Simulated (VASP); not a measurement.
# SnO in VASP: a series of runs

SnO is run at these levels: PBE+D3(BJ); tasks: single point.

Everything below comes from runs of VASP 6.6.1. Logs are shortened: lines on timing, memory, paths and dates and some standing lists are left out, and cuts for length are marked.

## 1. The cell of the first run

The cell holds a slab with vacuum, 8 atoms: a = 3.940 Å, b = 3.376 Å, c = 22.827 Å, α = 90.00°, β = 90.00°, γ = 90.00°.

## 2. Single point, PBE+D3(BJ) (layers slid over each other)

Contents of INCAR:

```
ALGO = Normal ; DIPOL = 0.5 0.5 0.410
EDIFF = 1E-6 ; ENCUT = 520
GGA = PE ; GGA_COMPAT = False
IDIPOL = 3 ; ISIF = 2
ISMEAR = 0 ; IVDW = 12
LASPH = True ; LCHARG = False
LDIPOL = True ; LREAL = False
LWAVE = False ; NBANDS = 50
NELM = 120 ; NELMDL = -8
PREC = Accurate ; SIGMA = 0.05
```

Contents of KPOINTS:

```
k-points
0
Gamma
  7 8 1
```

Contents of POSCAR:

```
SnO
1.0
    3.9397257363      0.0000000000      0.0000000000
    0.0000000000      3.3762903393      0.0000000000
    0.0000000000      0.0000000000     22.8268120960
Sn O
4 4
Direct
    0.1289479772      0.2500000000      0.3138154385
    0.6289479772      0.7500000000      0.1971365945
    0.6289479772      0.9166666667      0.6232500638
    0.1289479772      0.4166666667      0.5065712198
    0.4310520228      0.7500000000      0.2846288094
   -0.0689479772      0.2500000000      0.2263232236
    0.3268439316      0.4166666667      0.5940634347
    0.8268439316      0.9166666667      0.5357578490
```

Potentials or basis: VASP PAW PBE potentials, release 64 (Sn_d, O).

Launch:

```bash
$ cat potpaw_PBE.64/Sn_d/POTCAR potpaw_PBE.64/O/POTCAR > POTCAR
$ mpirun -np 1 vasp_std > vasp.out
```

OUTCAR:

```text
EDIFF = 1E-6
   ENCUT = 520
   GGA = PE
   ISIF = 2
   ISMEAR = 0
   IVDW = 12
   LASPH = True
   LREAL = False
   NELM = 120
   NELMDL = -8
   PREC = Accurate
 IVDW          = 12

 ion  position               nearest neighbor table
   1  0.129  0.250  0.314-   6 2.14   5 2.17   5 2.17   2 3.72   2 3.72   2 3.72   2 3.72
   2  0.629  0.750  0.197-   5 2.14   6 2.17   6 2.17   1 3.72   1 3.72   1 3.72   1 3.72
   3  0.629  0.917  0.623-   8 2.14   7 2.17   7 2.17   4 3.72   4 3.72   4 3.72   4 3.72
   4  0.129  0.417  0.507-   7 2.14   8 2.17   8 2.17   3 3.72   3 3.72   3 3.72   3 3.72
   5  0.431  0.750  0.285-   2 2.14   1 2.17   1 2.17
   6  0.931  0.250  0.226-   1 2.14   2 2.17   2 2.17
   7  0.327  0.417  0.594-   4 2.14   3 2.17   3 2.17
   8  0.827  0.917  0.536-   3 2.14   4 2.17   4 2.17

  LATTYP: Found a simple orthorhombic cell.
 ALAT       =     3.3762903393
 B/A-ratio  =     1.1668800193
 C/A-ratio  =     6.7609150286

  Lattice vectors:

 A1 = (   0.0000000000,  -3.3762903393,   0.0000000000)
 A2 = (   3.9397257363,   0.0000000000,   0.0000000000)
 A3 = (   0.0000000000,   0.0000000000,  22.8268120960)

Analysis of symmetry for initial positions (statically):
=====================================================================
 Subroutine PRICEL returns:
 Original cell was already a primitive cell.

 Routine SETGRP: Setting up the symmetry group for a
 simple orthorhombic supercell.

 Subroutine GETGRP returns: Found  2 space group operations
 (whereof  1 operations were pure point group operations)
 out of a pool of  8 trial point group operations.

The static configuration has the point symmetry C_1 .
 The point group associated with its full space group is S_2 .

Analysis of symmetry for dynamics (positions and initial velocities):
=====================================================================
 Subroutine PRICEL returns:
 Original cell was already a primitive cell.

 Routine SETGRP: Setting up the symmetry group for a
 simple orthorhombic supercell.

 Subroutine GETGRP returns: Found  2 space group operations
 (whereof  1 operations were pure point group operations)
 out of a pool of  8 trial point group operations.

The dynamic configuration has the point symmetry C_1 .
 The point group associated with its full space group is S_2 .

 Subroutine INISYM returns: Found  2 space group operations
 (whereof  1 operations are pure point group operations),
 and found     1 'primitive' translations

----------------------------------------------------------------------------------------

                                     Primitive cell

  volume of cell :     303.6344

  direct lattice vectors                    reciprocal lattice vectors
     3.939725736  0.000000000  0.000000000     0.253824775  0.000000000  0.000000000
     0.000000000  3.376290339  0.000000000     0.000000000  0.296183059  0.000000000
     0.000000000  0.000000000 22.826812096     0.000000000  0.000000000  0.043808132

  length of vectors
     3.939725736  3.376290339 22.826812096     0.253824775  0.296183059  0.043808132

  position of ions in fractional coordinates (direct lattice)
     0.128947977  0.250000000  0.313815439
     0.628947977  0.750000000  0.197136595
     0.628947977  0.916666667  0.623250064
     0.128947977  0.416666667  0.506571220
     0.431052023  0.750000000  0.284628809
     0.931052023  0.250000000  0.226323224
     0.326843932  0.416666667  0.594063435
     0.826843932  0.916666667  0.535757849

  ion indices of the primitive-cell ions
   primitive index   ion index
                 1           1
                 2           2
                 3           3
                 4           4
                 5           5
                 6           6
                 7           7
                 8           8

----------------------------------------------------------------------------------------

 KPOINTS: k-points

Automatic generation of k-mesh.
 Grid dimensions read from file:
 generate k-points for:    7    8    1

 Generating k-lattice:

  Cartesian coordinates                     Fractional coordinates (reciprocal lattice)
     0.036260682  0.000000000  0.000000000     0.142857143  0.000000000  0.000000000
     0.000000000  0.037022882  0.000000000     0.000000000  0.125000000  0.000000000
     0.000000000  0.000000000  0.043808132     0.000000000  0.000000000  1.000000000

  Length of vectors
     0.036260682  0.037022882  0.043808132

  Shift w.r.t. Gamma in fractional coordinates (k-lattice)
     0.000000000  0.000000000  0.000000000

 Subroutine IBZKPT returns following result:
 ===========================================

 Found     29 irreducible k-points:

 Following reciprocal coordinates:
            Coordinates               Weight
  0.000000  0.000000  0.000000      1.000000
  0.142857  0.000000  0.000000      2.000000
  0.285714  0.000000  0.000000      2.000000
  0.428571  0.000000  0.000000      2.000000
  0.000000  0.125000  0.000000      2.000000
  0.142857  0.125000  0.000000      2.000000
[... 16 lines left out ...]
 -0.285714  0.375000  0.000000      2.000000
  0.428571  0.375000  0.000000      2.000000
 [... further k-points ...]
   k-points           NKPTS =     29   k-points in BZ     NKDIM =     29   number of bands    NBANDS=     50
   number of dos      NEDOS =    301   number of ions     NIONS =      8
   total plane-waves  NPLWV = 151200
   dimension x,y,z NGX =    30 NGY =   28 NGZ =  180
   dimension x,y,z NGXF=    60 NGYF=   56 NGZF=  360
   ions per type =               4   4
   NGX,Y,Z   is equivalent  to a cutoff of  12.66, 13.79, 13.11 a.u.
   NGXF,Y,Z  is equivalent  to a cutoff of  25.32, 27.57, 26.22 a.u.
 SYSTEM =  unknown system
   PREC   = accura    normal or accurate (medium, high low for compatibility)
   ISTART =      0    job   : 0-new  1-cont  2-samecut
   ICHARG =      2    charge: 1-file 2-atom 10-const
   ISPIN  =      1    spin polarized calculation?
   LNONCOLLINEAR =      F non collinear calculations
   LSORBIT =      F    spin-orbit coupling
   LASPH  =      T    aspherical Exc in radial PAW
   ENCUT  =  520.0 eV  38.22 Ry    6.18 a.u.   7.33  6.28 42.44*2*pi/ulx,y,z
   NELM   =    120;   NELMIN=  2; NELMDL= -8     # of ELM steps
   EDIFF  = 0.1E-05   stopping-criterion for ELM
   LREAL  =      F    real-space projection
   EDIFFG = 0.1E-04   stopping-criterion for IOM
   NSW    =      0    number of steps for IOM
   IBRION =     -1    ionic relax: 0-MD 1-quasi-New 2-CG
   NFREE  =      0    steps in history (QN), initial steepest desc. (CG)
   ISIF   =      2    stress and relaxation
   ISYM   =      2    0-nonsym 1-usesym 2-fastsym
   POTIM  = 0.5000    time-step for ionic-motion
   TEBEG  =    0.0;   TEEND  =   0.0 temperature during run
   PSTRESS=    0.0 pullay stress
   NELECT =      80.0000    total number of electrons
   NUPDOWN=      -1.0000    fix difference up-down
   EMIN   =  10.00;   EMAX   =-10.00  energy-range for DOS
   EFERMI =   0.00;   METHOD = LEGACY
   ISMEAR =     0;   SIGMA  =   0.05  broadening in eV -4-tet -1-fermi 0-gaus
   EFERMI_NEDOS =   21; number of points for ismear=-14 and -15
   IALGO  =     38    algorithm
   IMIX   =      4    mixing-type and parameters
     AMIX     =   0.40;   BMIX     =  1.00
     AMIX_MAG =   1.60;   BMIX_MAG =  1.00
  volume/ion in A,a.u.               =      37.95       256.13
  Fermi-wavevector in a.u.,A,eV,Ry     =   1.049513  1.983292 14.986511  1.101477
  Thomas-Fermi vector in A             =   2.184479
   LORBIT       =      0    0 simple, 1 ext, 2 COOP (PROOUT), +10 PAW based schemes
   GGA     = PE    functional components
   LHFCALC =     F    Hartree Fock is set to
   AEXX    =    0.0000 exact exchange contribution
   IVDW    =    12    specifies the selected vdW correction
   LEPSILON=     F    determine dielectric tensor
   LRPA    =     F    only Hartree local field effects (RPA)
 non-spin polarized calculation
 Gauss-broadening in eV      SIGMA  =   0.05
  energy-cutoff  :      520.00
  volume of cell :      303.63
 maximum number of plane-waves:      8229
 NGX is ok and might be reduce to    30
   NGX = 15   NGY = 13   NGZ = 85

 dipolmoment           0.000000      0.000000      0.000303 electrons x Angstroem

 number of electron      80.0000007 magnetization

 dipolmoment           0.000000      0.000000     -0.000011 electrons x Angstroem

 Free energy of the ion-electron system (eV)
  ---------------------------------------------------
  ext. energy  EPLUGINS =         0.00000000
  ---------------------------------------------------
  free energy    TOTEN  =       -44.76705780 eV

  energy without entropy =      -44.76705780  energy(sigma->0) =      -44.76705780

 E-fermi :   0.1221     XC(G=0):  -5.6120

 val. band max:       -0.1508525856   @ k =   0.2857   0.3750   0.0000
 cond. band min:       2.1091295641   @ k =   0.4286   0.0000   0.0000
 fundamental gap:      2.2599821497
 Fermi energy:         0.1220747684

 k-point     1 :       0.0000    0.0000    0.0000
  band No.  band energies     occupation
      1     -20.8250      2.00000
      2     -20.8246      2.00000
      3     -20.5163      2.00000
      4     -20.5162      2.00000
      5     -20.4518      2.00000
      6     -20.4515      2.00000
[... 42 lines left out ...]
     49       5.8690      0.00000
     50       6.2056      0.00000

 k-point     2 :       0.1429    0.0000    0.0000
  band No.  band energies     occupation
      1     -20.8144      2.00000
      2     -20.8140      2.00000
      3     -20.5323      2.00000
      4     -20.5322      2.00000
      5     -20.4452      2.00000
      6     -20.4449      2.00000
[... 42 lines left out ...]
     49       5.9358      0.00000
     50       6.3322      0.00000

 k-point     3 :       0.2857    0.0000    0.0000
  band No.  band energies     occupation
      1     -20.7824      2.00000
      2     -20.7820      2.00000
      3     -20.5849      2.00000
      4     -20.5846      2.00000
      5     -20.4300      2.00000
      6     -20.4298      2.00000
[... 42 lines left out ...]
     49       6.1840      0.00000
     50       6.6979      0.00000

 k-point     4 :       0.4286    0.0000    0.0000
  band No.  band energies     occupation
      1     -20.7294      2.00000
      2     -20.7291      2.00000
      3     -20.6592      2.00000
      4     -20.6589      2.00000
      5     -20.4161      2.00000
      6     -20.4161      2.00000
[... 999 lines left out ...]
 k-point    23 :      -0.2857    0.3750    0.0000
  band No.  band energies     occupation
      1     -20.8144      2.00000
      2     -20.8141      2.00000
      3     -20.7543      2.00000
      4     -20.7543      2.00000
      5     -20.4153      2.00000
      6     -20.4152      2.00000
[... 42 lines left out ...]
     49       5.9864      0.00000
     50       6.2716      0.00000

 k-point    24 :       0.4286    0.3750    0.0000
  band No.  band energies     occupation
      1     -20.8085      2.00000
      2     -20.8084      2.00000
      3     -20.7873      2.00000
      4     -20.7870      2.00000
      5     -20.4208      2.00000
      6     -20.4206      2.00000
[... 42 lines left out ...]
     49       6.3088      0.00000
     50       6.5432      0.00000

 [... further k-points ...]

------------------------ aborting loop because EDIFF is reached ----------------------------------------

 vacuum level on the upper side and lower side of the slab       (xc-potential included)        -0.196        -0.196

 Edisp (eV)   -1.29933

 E8    (eV) :    -0.5766

  FORCE on cell =-STRESS in cart. coord.  units (eV):
  Direction    XX          YY          ZZ          XY          YZ          ZX
  --------------------------------------------------------------------------------------
  -------------------------------------------------------------------------------------
  Total       0.07348     0.09289     0.03213    -0.01449     0.05685     0.05990
  in kB       0.38772     0.49017     0.16956    -0.07645     0.29997     0.31605
  external pressure =        0.35 kB  Pullay stress =        0.00 kB

 VOLUME and BASIS-vectors are now :
 -----------------------------------------------------------------------------
  energy-cutoff  :      520.00
  volume of cell :      303.63
      direct lattice vectors                 reciprocal lattice vectors
     3.939725736  0.000000000  0.000000000     0.253824775  0.000000000  0.000000000
     0.000000000  3.376290339  0.000000000     0.000000000  0.296183059  0.000000000
     0.000000000  0.000000000 22.826812096     0.000000000  0.000000000  0.043808132

 POSITION                                       TOTAL-FORCE (eV/Angst)
 -----------------------------------------------------------------------------------
      0.50802      0.84407      7.16341        -0.039935     -0.006729      0.125117
      2.47788      2.53222      4.50000        -0.026226     -0.000858     -0.075653
      2.47788      3.09493     14.22681         0.026226      0.000858      0.075653
      0.50802      1.40679     11.56341         0.039935      0.006729     -0.125117
      1.69823      2.53222      6.49717         0.030770     -0.005573      0.025417
      3.66809      0.84407      5.16624         0.023220      0.001620     -0.018052
      1.28768      1.40679     13.56057        -0.023220     -0.001620      0.018052
      3.25754      3.09493     12.22964        -0.030770      0.005573     -0.025417
 -----------------------------------------------------------------------------------
    total drift:                                0.000264      0.000095     -0.000569

  FREE ENERGIE OF THE ION-ELECTRON SYSTEM (eV)
  ---------------------------------------------------
  free  energy   TOTEN  =       -46.0663907945 eV

  energy  without entropy=      -46.0663907945  energy(sigma->0) =      -46.06639079

 vacuum level on the upper side and lower side of the slab         4.983         4.986
```

Run time: 14 min. Hardware: 1 thread of Intel Xeon 8259CL, shared host; peak memory 0.61 GiB.

What came out:

```
Free energy                : -46.0664 eV
Largest force              : 0.132 eV/Å
Band gap on the k mesh     : 2.26 eV (least direct gap 2.42 eV)
Dispersion energy per atom : -0.162 eV
```

Forces on the atoms (eV/Å):
```
Sn  -0.040 -0.007  0.125
Sn  -0.026 -0.001 -0.076
Sn   0.026  0.001  0.076
Sn   0.040  0.007 -0.125
O    0.031 -0.006  0.025
O    0.023  0.002 -0.018
O   -0.023 -0.002  0.018
O   -0.031  0.006 -0.025
```

Levels at points of the mesh, in eV from the valence-band top:
| k point | band 36 | band 37 | band 38 | band 39 | band 40 | band 41 | band 42 | band 43 | band 44 | band 45 |
| --- | --- | --- | --- | --- | --- | --- | --- | --- | --- | --- |
| (0.00, 0.00, 0.00) | -2.14 | -1.50 | -1.46 | -0.55 | -0.16 | 3.21 | 3.52 | 3.54 | 4.32 | 4.82 |
| (0.00, 0.50, 0.00) | -2.10 | -0.72 | -0.41 | -0.41 | -0.14 | 2.28 | 2.51 | 2.53 | 2.74 | 5.93 |

Caveat: the cell differs from its parent crystal (layers slid over each other); spin-orbit coupling is left out, which moves the levels of the heavy elements.

## 3. Single point, PBE+D3(BJ) (layers slid over each other)

Contents of INCAR:

```
SYSTEM = SnO
  ALGO = Normal
  DIPOL = 0.5 0.5 0.410
  EDIFF = 1E-6
  ENCUT = 520
  GGA = PE
  GGA_COMPAT = .False.
  IDIPOL = 3
  ISIF = 2
  ISMEAR = 0
  IVDW = 12
  LASPH = .True.
  LCHARG = .False.
  LDIPOL = .True.
  LREAL = .False.
  LWAVE = .False.
  NBANDS = 50
  NELM = 120
  NELMDL = -8
  PREC = Accurate
  SIGMA = 0.05
```

Contents of KPOINTS:

```
k-points
0
Gamma
  7 8 1
  0 0 0
```

Contents of POSCAR:

```
SnO
1.0
    3.9397257363      0.0000000000      0.0000000000
    0.0000000000      3.3762903393      0.0000000000
    0.0000000000      0.0000000000     22.8268120960
Sn O
4 4
Direct
    0.1289479772      0.2500000000      0.3138154385
    0.6289479772      0.7500000000      0.1971365945
    0.7956146439      1.0833333333      0.6232500638
    0.2956146439      0.5833333333      0.5065712198
    0.4310520228      0.7500000000      0.2846288094
   -0.0689479772      0.2500000000      0.2263232236
    0.4935105983      0.5833333333      0.5940634347
    0.9935105983      1.0833333333      0.5357578490
```

Potentials or basis: VASP PAW PBE potentials, release 64 (Sn_d, O).

Launch:

```bash
$ cat potpaw_PBE.64/Sn_d/POTCAR potpaw_PBE.64/O/POTCAR > POTCAR
$ mpirun -np 1 vasp_std > vasp.out
```

Run time: 16 min. Hardware: 1 thread of Intel Xeon 8259CL, shared host; peak memory 0.61 GiB.

The run converged. Its results:

```yaml
Free_energy: -46.0787 eV
Largest_force: 0.163 eV/Å
Band_gap_on_the_k_mesh: 2.37 eV (least direct gap 2.66 eV)
Dispersion_energy_per_atom: -0.163 eV
```

Forces in eV/Å, atoms in the order of the input:
```
Sn  -0.029 -0.004  0.160
Sn  -0.030 -0.001 -0.071
Sn   0.030  0.001  0.071
Sn   0.029  0.004 -0.160
O    0.026 -0.003  0.013
O    0.026  0.002 -0.010
O   -0.026 -0.002  0.010
O   -0.026  0.003 -0.013
```

Levels at points of the mesh, in eV from the valence-band top:
| k point | band 37 | band 38 | band 39 | band 40 | band 41 | band 42 | band 43 | band 44 |
| --- | --- | --- | --- | --- | --- | --- | --- | --- |
| (0.00, 0.00, 0.00) | -1.45 | -1.40 | -0.48 | -0.12 | 3.26 | 3.57 | 3.59 | 4.40 |
| (0.00, 0.50, 0.00) | -0.54 | -0.36 | -0.35 | -0.22 | 2.43 | 2.55 | 2.60 | 2.71 |

Caveat: the cell differs from its parent crystal (layers slid over each other); spin-orbit coupling is left out, which moves the levels of the heavy elements.
